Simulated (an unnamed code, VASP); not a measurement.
## One calculation of BaGaGeH, two programs

```
Ba Ga Ge H
1.0
     4.15701    0.00000    0.00000
    -2.07850    3.60007    0.00000
     0.00000    0.00000    5.00526
Ba Ga Ge H
1 1 1 1
Direct
  0.33333 0.66667 0.00000
  0.00000 0.00000 0.55060
  0.66667 0.33333 0.44630
  0.00000 0.00000 0.88300
```

Change from the starting cell: strain -0.050 along x and y, -0.050 along z, atoms carried along.

Alike in both runs: task single point; functional LDA; k mesh 9 × 9 × 6; occupations gaussian, width 0.03 eV; no spin polarisation.

```csv
,VASP,unnamed code
version,VASP 6.6.1,unnamed code
potentials or method,"VASP PAW LDA potentials, release 64 (Ba_sv, Ga_d, Ge_d, H), cutoff 520 eV","scalar-relativistic, plane waves, PAW"
valence electrons in the cell,38,38
```

```csv
,VASP,unnamed code,unnamed code less VASP
gap on the k mesh at the Fermi level (eV),0.51,0.59,+0.076
least direct gap on the mesh (eV),0.68,0.76,+0.075
pressure (GPa),4.9,4.1,-0.79
"traceless stress, the component that is largest in VASP (GPa)",-1.26,-1.18,+0.083
rms of the force components (eV/Å),0.138,0.130,-0.0085
```

LDA's correlation is that of Perdew and Zunger in VASP and of Perdew and Wang (1992) in the unnamed code. Atom by atom the forces differ by 0.017 eV/Å (rms over components).

Spin-orbit coupling is off throughout.
